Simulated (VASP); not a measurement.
# RbBr (R-3m) in VASP: further runs

The runs below take RbBr through electric field gradients, with PBEsol.

All numbers are computed with VASP 6.6.1; they aren't measurements. Logs are shortened: lines on timing, memory, paths and dates and some standing lists are left out, and cuts for length are marked.

**1. The cell of the first run**

Symmetry: R-3m, No. 166, trigonal system. The conventional cell has a = 4.871 Å, b = 4.871 Å, c = 11.754 Å, α = 90.00°, β = 90.00°, γ = 120.00°. Within 4.5 Å of Rb (site symmetry -3m) lie 6 Br at 3.43 Å. Br (site symmetry -3m) has 6 Rb at 3.43 Å within 4.5 Å.

**2. Electric field gradients, PBEsol (equal xy, yz and zx shear strains of -1 %)**

Input file INCAR:

```
PREC = Accurate ; ENCUT = 520
EDIFF = 1E-8 ; ISMEAR = -1
SIGMA = 0.03 ; LREAL = False
LASPH = True ; NELM = 100
ALGO = Normal ; ISIF = 2
LWAVE = False ; LCHARG = False
GGA = PS ; LEFG = True
NBANDS = 15
```

Input file KPOINTS:

```
regular mesh
0
Gamma
  7 7 7
```

Input file POSCAR:

```
RbBr
1.0
   -0.0342750000      3.4103625000      3.4103625000
    3.4103625000     -0.0342750000      3.4103625000
    3.4103625000      3.4103625000     -0.0342750000
Rb Br
1 1
Direct
    0.0000000000      0.0000000000      0.0000000000
    0.5000000000      0.5000000000      0.5000000000
```

Potentials or basis: VASP PAW PBE potentials, release 64 (Rb_sv, Br).

On the command line:

```
cat potpaw_PBE.64/Rb_sv/POTCAR potpaw_PBE.64/Br/POTCAR > POTCAR
mpirun -np 1 vasp_std > vasp.out
```

OUTCAR:

```text
PREC = Accurate
   ENCUT = 520
   EDIFF = 1E-8
   ISMEAR = -1
   LREAL = False
   LASPH = True
   NELM = 100
   ISIF = 2
   GGA = PS

 ion  position               nearest neighbor table
   1  0.000  0.000  0.000-   2 3.43   2 3.43   2 3.43   2 3.43   2 3.43   2 3.43
   2  0.500  0.500  0.500-   1 3.43   1 3.43   1 3.43   1 3.43   1 3.43   1 3.43

  LATTYP: Found a trigonal (rhomboedric) cell.
 ALAT       =     4.8231026879
 COS(alpha) =     0.4899250057

  Lattice vectors:

 A1 = (  -0.0342750000,   3.4103625000,   3.4103625000)
 A2 = (   3.4103625000,  -0.0342750000,   3.4103625000)
 A3 = (   3.4103625000,   3.4103625000,  -0.0342750000)

Analysis of symmetry for initial positions (statically):
=====================================================================
 Subroutine PRICEL returns:
 Original cell was already a primitive cell.

 Routine SETGRP: Setting up the symmetry group for a
 trigonal (rhombohedral) supercell.

 Subroutine GETGRP returns: Found 12 space group operations
 (whereof 12 operations were pure point group operations)
 out of a pool of 12 trial point group operations.

The static configuration has the point symmetry D_3d.

Analysis of symmetry for dynamics (positions and initial velocities):
=====================================================================
 Subroutine PRICEL returns:
 Original cell was already a primitive cell.

 Routine SETGRP: Setting up the symmetry group for a
 trigonal (rhombohedral) supercell.

 Subroutine GETGRP returns: Found 12 space group operations
 (whereof 12 operations were pure point group operations)
 out of a pool of 12 trial point group operations.

The dynamic configuration has the point symmetry D_3d.

 Subroutine INISYM returns: Found 12 space group operations
 (whereof 12 operations are pure point group operations),
 and found     1 'primitive' translations

----------------------------------------------------------------------------------------

                                     Primitive cell

  volume of cell :      80.5248

  direct lattice vectors                    reciprocal lattice vectors
    -0.034275000  3.410362500  3.410362500    -0.144420058  0.145886251  0.145886251
     3.410362500 -0.034275000  3.410362500     0.145886251 -0.144420058  0.145886251
     3.410362500  3.410362500 -0.034275000     0.145886251  0.145886251 -0.144420058

  length of vectors
     4.823102688  4.823102688  4.823102688     0.251838738  0.251838738  0.251838738

  position of ions in fractional coordinates (direct lattice)
     0.000000000  0.000000000  0.000000000
     0.500000000  0.500000000  0.500000000

  ion indices of the primitive-cell ions
   primitive index   ion index
                 1           1
                 2           2

----------------------------------------------------------------------------------------

 KPOINTS: regular mesh

Automatic generation of k-mesh.
 Grid dimensions read from file:
 generate k-points for:    7    7    7

 Generating k-lattice:

  Cartesian coordinates                     Fractional coordinates (reciprocal lattice)
    -0.020631437  0.020840893  0.020840893     0.142857143  0.000000000  0.000000000
     0.020840893 -0.020631437  0.020840893     0.000000000  0.142857143  0.000000000
     0.020840893  0.020840893 -0.020631437     0.000000000  0.000000000  0.142857143

  Length of vectors
     0.035976963  0.035976963  0.035976963

  Shift w.r.t. Gamma in fractional coordinates (k-lattice)
     0.000000000  0.000000000  0.000000000

 Subroutine IBZKPT returns following result:
 ===========================================

 Found     44 irreducible k-points:

 Following reciprocal coordinates:
            Coordinates               Weight
  0.000000  0.000000  0.000000      1.000000
  0.142857  0.000000  0.000000      6.000000
  0.285714  0.000000  0.000000      6.000000
  0.428571 -0.000000 -0.000000      6.000000
  0.142857  0.142857 -0.000000      6.000000
  0.285714  0.142857  0.000000     12.000000
[... 16 lines left out ...]
  0.285714  0.285714  0.142857      6.000000
  0.428571  0.285714  0.142857     12.000000
 [... further k-points ...]
   k-points           NKPTS =     44   k-points in BZ     NKDIM =     44   number of bands    NBANDS=     15
   number of dos      NEDOS =    301   number of ions     NIONS =      2
   total plane-waves  NPLWV =  46656
   dimension x,y,z NGX =    36 NGY =   36 NGZ =   36
   dimension x,y,z NGXF=    72 NGYF=   72 NGZF=   72
   ions per type =               1   1
   NGX,Y,Z   is equivalent  to a cutoff of  12.41, 12.41, 12.41 a.u.
   NGXF,Y,Z  is equivalent  to a cutoff of  24.82, 24.82, 24.82 a.u.
 SYSTEM =  unknown system
   PREC   = accura    normal or accurate (medium, high low for compatibility)
   ISTART =      0    job   : 0-new  1-cont  2-samecut
   ICHARG =      2    charge: 1-file 2-atom 10-const
   ISPIN  =      1    spin polarized calculation?
   LNONCOLLINEAR =      F non collinear calculations
   LSORBIT =      F    spin-orbit coupling
   LASPH  =      T    aspherical Exc in radial PAW
   ENCUT  =  520.0 eV  38.22 Ry    6.18 a.u.   8.97  8.97  8.97*2*pi/ulx,y,z
   NELM   =    100;   NELMIN=  2; NELMDL= -5     # of ELM steps
   EDIFF  = 0.1E-07   stopping-criterion for ELM
   LREAL  =      F    real-space projection
   EDIFFG = 0.1E-06   stopping-criterion for IOM
   NSW    =      0    number of steps for IOM
   IBRION =     -1    ionic relax: 0-MD 1-quasi-New 2-CG
   NFREE  =      0    steps in history (QN), initial steepest desc. (CG)
   ISIF   =      2    stress and relaxation
   ISYM   =      2    0-nonsym 1-usesym 2-fastsym
   POTIM  = 0.5000    time-step for ionic-motion
   TEBEG  =    0.0;   TEEND  =   0.0 temperature during run
   PSTRESS=    0.0 pullay stress
   NELECT =      16.0000    total number of electrons
   NUPDOWN=      -1.0000    fix difference up-down
   EMIN   =  10.00;   EMAX   =-10.00  energy-range for DOS
   EFERMI =   0.00;   METHOD = LEGACY
   ISMEAR =    -1;   SIGMA  =   0.03  broadening in eV -4-tet -1-fermi 0-gaus
   EFERMI_NEDOS =   21; number of points for ismear=-14 and -15
   IALGO  =     38    algorithm
   IMIX   =      4    mixing-type and parameters
     AMIX     =   0.40;   BMIX     =  1.00
     AMIX_MAG =   1.60;   BMIX_MAG =  1.00
  volume/ion in A,a.u.               =      40.26       271.70
  Fermi-wavevector in a.u.,A,eV,Ry     =   0.955297  1.805249 12.416564  0.912592
  Thomas-Fermi vector in A             =   2.084121
   LORBIT       =      0    0 simple, 1 ext, 2 COOP (PROOUT), +10 PAW based schemes
   GGA     = PS    functional components
   LHFCALC =     F    Hartree Fock is set to
   AEXX    =    0.0000 exact exchange contribution
   IVDW    =     0    specifies the selected vdW correction
   LEPSILON=     F    determine dielectric tensor
   LRPA    =     F    only Hartree local field effects (RPA)
 non-spin polarized calculation
  energy-cutoff  :      520.00
  volume of cell :       80.52
 maximum number of plane-waves:      2182
   NGX = 17   NGY = 17   NGZ = 17

 number of electron      15.9999999 magnetization

 Free energy of the ion-electron system (eV)
  ---------------------------------------------------
  ext. energy  EPLUGINS =         0.00000000
  ---------------------------------------------------
  free energy    TOTEN  =        -6.35509597 eV

  energy without entropy =       -6.35509597  energy(sigma->0) =       -6.35509597

 E-fermi :  -1.1736     XC(G=0):  -7.4038

 val. band max:       -1.8304599059   @ k =   0.0000   0.0000   0.0000
 cond. band min:       2.3639849570   @ k =   0.0000   0.0000   0.0000
 fundamental gap:      4.1944448629
 Fermi energy:        -1.1735931098

 k-point     1 :       0.0000    0.0000    0.0000
  band No.  band energies     occupation
      1     -26.2029      2.00000
      2     -14.0392      2.00000
      3     -10.2907      2.00000
      4     -10.2907      2.00000
      5     -10.2897      2.00000
      6      -1.8540      2.00000
      7      -1.8540      2.00000
      8      -1.8305      2.00000
      9       2.3640      0.00000
     10       5.3138      0.00000
     11       5.3138      0.00000
     12       5.4360      0.00000
     13       6.2458      0.00000
     14       6.2458      0.00000
[... 401 lines left out ...]
      2     -14.0444      2.00000
      3     -10.3539      2.00000
      4     -10.3160      2.00000
      5     -10.2884      2.00000
      6      -2.5662      2.00000
      7      -2.1389      2.00000
      8      -2.0318      2.00000
      9       4.4684      0.00000
     10       4.5844      0.00000
     11       6.9985      0.00000
     12       7.0674      0.00000
     13       7.4615      0.00000
     14       7.8931      0.00000
     15       9.2668      0.00000

 [... further k-points ...]

------------------------ aborting loop because EDIFF is reached ----------------------------------------

  FORCE on cell =-STRESS in cart. coord.  units (eV):
  Direction    XX          YY          ZZ          XY          YZ          ZX
  --------------------------------------------------------------------------------------
  -------------------------------------------------------------------------------------
  Total       -0.0140127     -0.0140127     -0.0140127      0.0195227      0.0195227      0.0195227
  in kB       -0.2788072     -0.2788072     -0.2788072      0.3884366      0.3884366      0.3884366
  external PRESSURE =      -0.2788072 kB  Pullay stress =       0.0000000 kB

 VOLUME and BASIS-vectors are now :
 -----------------------------------------------------------------------------
  energy-cutoff  :      520.00
  volume of cell :       80.52
      direct lattice vectors                 reciprocal lattice vectors
    -0.034275000  3.410362500  3.410362500    -0.144420058  0.145886251  0.145886251
     3.410362500 -0.034275000  3.410362500     0.145886251 -0.144420058  0.145886251
     3.410362500  3.410362500 -0.034275000     0.145886251  0.145886251 -0.144420058

 POSITION                                       TOTAL-FORCE (eV/Angst)
 -----------------------------------------------------------------------------------
      0.00000      0.00000      0.00000        -0.000000     -0.000000     -0.000000
      3.39323      3.39323      3.39323         0.000000      0.000000      0.000000
 -----------------------------------------------------------------------------------
    total drift:                                0.000000      0.000000      0.000000

  FREE ENERGIE OF THE ION-ELECTRON SYSTEM (eV)
  ---------------------------------------------------
  free  energy   TOTEN  =        -6.3550959726 eV

  energy  without entropy=       -6.3550959726  energy(sigma->0) =       -6.35509597

 Electric field gradients (V/A^2)
---------------------------------------------------------------------
 ion       V_xx      V_yy      V_zz      V_xy      V_xz      V_yz
---------------------------------------------------------------------
   1       0.000     0.000     0.000     0.916     0.916     0.916
   2      -0.000     0.000    -0.000    -1.208    -1.208    -1.208
---------------------------------------------------------------------

 Electric field gradients after diagonalization (V/A^2)
 (convention: |V_zz| > |V_xx| > |V_yy|)
----------------------------------------------------------------------
 ion       V_xx      V_yy      V_zz     asymmetry (V_yy - V_xx)/ V_zz
----------------------------------------------------------------------
   1      -0.916    -0.916     1.832       0.000
   2       1.208     1.208    -2.416       0.000
----------------------------------------------------------------------

           NMR quadrupolar parameters

 Cq : quadrupolar parameter    Cq=e*Q*V_zz/h
 eta: asymmetry parameters     (V_yy - V_xx)/ V_zz
 Q  : nuclear electric quadrupole moment in mb (millibarn)
----------------------------------------------------------------------
 ion       Cq(MHz)       eta       Q (mb)
----------------------------------------------------------------------
   1       0.004       0.000       1.000
   2      -0.006       0.000       1.000
----------------------------------------------------------------------
```

It took 82 s on 1 thread of Intel Xeon Platinum 8259CL at 2.50GHz (Skylake/Cascade Lake), shared host; peak memory 0.23 GiB.

Results:

| Quantity | Value |
| --- | --- |
| Free energy | -6.3551 eV |
| Pressure | 0.0 GPa |
| Band gap on the k mesh | 4.19 eV |
| Largest electric field gradient by atom | Rb +1.8; Br -2.4 V/Å² |

Electric field gradients, principal values (V/Å²):
```csv
atom,least,middle,greatest (by size)
1 Rb,-0.916,-0.916,1.832
2 Br,1.208,1.208,-2.416
```

Caveat: the cell differs from its parent crystal (equal xy, yz and zx shear strains of -1 %); without QUAD_EFG the Cq values of the log hold for a quadrupole moment of 1 mb, not for the nuclei; the PAW data sets were made with another functional, which shifts forces and pressure a little. A k mesh can miss the band edges.

[end of part 1 of 2]
